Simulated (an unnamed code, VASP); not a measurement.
**One calculation of TiSe, two programs**

Contents of POSCAR:

```
TiSe
1.0
    3.2035900000      0.0000000000      0.0000000000
    0.0000000000      3.2035900000      0.0000000000
    0.0000000000      0.0000000000      3.2035900000
Ti Se
1 1
Direct
    0.0000000000      0.0000000000      0.0000000000
    0.5000000000      0.5000000000      0.5000000000
```

The input INCAR.step1:

```
SYSTEM = TiSe
PREC     = Accurate       ! precision mode
ENCUT    = 500            ! plane-wave cutoff, eV
EDIFF    = 1E-5           ! SCF threshold, eV
ISMEAR   = -1             ! smearing method
SIGMA    = 0.05           ! smearing width, eV
LREAL    = .FALSE.        ! projectors in reciprocal space
LASPH    = .TRUE.         ! aspherical terms in the spheres
NELM     = 120            ! most SCF steps
ALGO     = Normal         ! electronic algorithm
LWAVE    = .TRUE.         ! write WAVECAR
LCHARG   = .FALSE.        ! write CHGCAR
GGA      = PE             ! functional
NBANDS   = 16             ! bands
GGA_COMPAT= .FALSE.      
IBRION   = 2              ! ionic algorithm
ISIF     = 3              ! what is computed and relaxed
EDIFFG   = -0.005         ! ionic threshold
NELMIN   = 4            
NSW      = 100            ! ionic steps
```

The input INCAR.step2:

```
SYSTEM = TiSe
PREC     = Accurate       ! precision mode
ENCUT    = 500            ! plane-wave cutoff, eV
EDIFF    = 1E-7           ! SCF threshold, eV
ISMEAR   = -1             ! smearing method
SIGMA    = 0.05           ! smearing width, eV
LREAL    = .FALSE.        ! projectors in reciprocal space
LASPH    = .TRUE.         ! aspherical terms in the spheres
NELM     = 120            ! most SCF steps
ALGO     = Normal         ! electronic algorithm
ISIF     = 3              ! what is computed and relaxed
LWAVE    = .FALSE.        ! write WAVECAR
LCHARG   = .FALSE.        ! write CHGCAR
GGA      = PE             ! functional
LHFCALC  = .TRUE.         ! exact exchange
HFSCREEN = 0.2079         ! screening, 1/A
PRECFOCK = Normal       
IBRION   = 2              ! ionic algorithm
NSW      = 60             ! ionic steps
EDIFFG   = -0.01          ! ionic threshold
ISTART   = 1            
GGA_COMPAT= .FALSE.      
NELMIN   = 4
```

The input KPOINTS:

```
Automatic mesh
0
G
  4 4 4
  0 0 0
```

The input input:

```
crystal:
  lattice:
    - [3.20359, 0.0, 0.0]
    - [0.0, 3.20359, 0.0]
    - [0.0, 0.0, 3.20359]
  atoms:
    - { symbol: Ti, position: [0.0, 0.0, 0.0] }
    - { symbol: Se, position: [0.5, 0.5, 0.5] }
hamiltonian:
  xc: hse06
  pseudopotentials: { kind: paw }
kpoints:
  mp_grid: { grid: [4, 4, 4] }
scf:
  occupations: { method: fermi_dirac, width: 0.05 }
output:
  forces: true
  stress: true
  eigenvalues: true
relax:
  f_tol: 0.01
  max_steps: 40
  cell: { stress_tol: 0.05 }
```

Alike in both runs: task relaxation of cell and atoms; functional HSE06; k mesh 4 × 4 × 4; occupations fermi-dirac, width 0.05 eV; no spin polarisation.

|  | VASP | unnamed code |
| --- | --- | --- |
| version | VASP 6.6.1 | unnamed code |
| potentials or method | VASP PAW PBE potentials, release 64 (Ti_sv, Se) | unnamed-code PAW |
| plane-wave cutoff (eV) | 500 | 420 |
| valence electrons in the cell | 18 | 28 |

The unnamed code gave:

| Property | Result |
| --- | --- |
| gap on the k mesh at the Fermi level, each at its own relaxed structure (eV) | none |
| relaxed volume (Å³/atom) | 16.17 |
| relaxed length of the cell vector where the two differ most in proportion (Å) | 3.186 |

Task: Estimate VASP's values.

Result: gap on the k mesh at the Fermi level, each at its own relaxed structure (eV): none; relaxed volume (Å³/atom): 16.14; relaxed length of the cell vector where the two differ most in proportion (Å): 3.184.

A gap of «none» marks a metal or a gap that the smearing closes. VASP's potentials hold 18 valence electrons a cell and the unnamed code's 28, so a difference there can come from the potentials and not from the codes.

The k mesh is coarse, so the values compare programs but aren't converged. Noted on the unnamed code's run: the plane-wave basis is chosen anew once the cell has moved, so the energies of steps on either side of that aren't comparable.

How long it took:

|  | VASP | unnamed code |
| --- | --- | --- |
| wall time | not given | 25 s |
| run on | 1 core | 2 threads |
| processor | virtual AMD Turin | AMD EPYC 7R13 (Zen 3) |
| GPUs | none | 1 NVIDIA H100 GPU |
| launch command | `mpirun -np 1 vasp_std > vasp.out` | not recorded |

Each time is that of a single run on a host shared with other jobs, which can slow it. The unnamed code's time covers its whole relaxation, of 4 steps. The unnamed code was a development build. These times show the scale of the cost.
